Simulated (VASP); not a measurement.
Set up this calculation in VASP 6.6.1, as the native input.

```
Task                   : single point
Functional             : r2SCAN
Potentials or basis    : VASP PAW PBE potentials, release 64 (Cr_pv)
Cutoff                 : 520 eV
k mesh                 : 17 × 17 × 17
Occupations            : fermi-dirac, width 0.1 eV
Spin                   : no spin polarisation
Dipole correction      : no
Further INCAR settings : ALGO = Normal; EDIFF = 1e-07; NBANDS = 12
```

The system is Cr.

```
Cr
1.0
     0.00000    1.72414    1.72414
     1.72414    0.00000    1.72414
     1.72414    1.72414    0.00000
Cr
1
Direct
  0.00000 0.00000 0.00000
```

This cell differs from its parent crystal: volume scaled by 0.88.

One way to write it, as run:

POSCAR

```
Cr
1.0
    0.0000000000      1.7241351687      1.7241351687
    1.7241351687      0.0000000000      1.7241351687
    1.7241351687      1.7241351687      0.0000000000
Cr
1
Direct
    0.0000000000      0.0000000000      0.0000000000
```

INCAR.step1

```
SYSTEM = Cr
  ALGO = Normal
  EDIFF = 1E-4
  ENCUT = 520
  GGA = PE
  ISMEAR = -1
  LASPH = .True.
  LCHARG = .False.
  LREAL = .False.
  LWAVE = .True.
  NBANDS = 12
  NELM = 60
  PREC = Accurate
  SIGMA = 0.1
```

INCAR.step2

```
SYSTEM = Cr
  ALGO = Normal
  EDIFF = 1E-7
  ENCUT = 520
  ISIF = 2
  ISMEAR = -1
  ISTART = 1
  LASPH = .True.
  LCHARG = .False.
  LMIXTAU = .True.
  LREAL = .False.
  LWAVE = .False.
  METAGGA = R2SCAN
  NBANDS = 12
  NELM = 60
  PREC = Accurate
  SIGMA = 0.1
```

KPOINTS

```
k-points
0
Gamma
  17 17 17
  0 0 0
```

Potentials or basis: VASP PAW PBE potentials, release 64 (Cr_pv).

Launch:

```console
$ cat potpaw_PBE.64/Cr_pv/POTCAR > POTCAR
$ cp INCAR.step1 INCAR
$ mpirun -np 1 vasp_std > vasp.out
$ cp INCAR.step2 INCAR
$ mpirun -np 1 vasp_std > vasp.out
```

It gave:

```
Pressure               : 43.4 GPa
Band gap on the k mesh : zero (band 6 reaches 15.76 eV, above the bottom of band 7 at 11.84 eV)
```

Caveat: the PAW data sets were made with another functional, which shifts forces and pressure a little; the run has no spin polarisation.

It took 2.1 min on 1 thread of Intel Xeon 8259CL (shared host), peak memory 0.14 GiB.
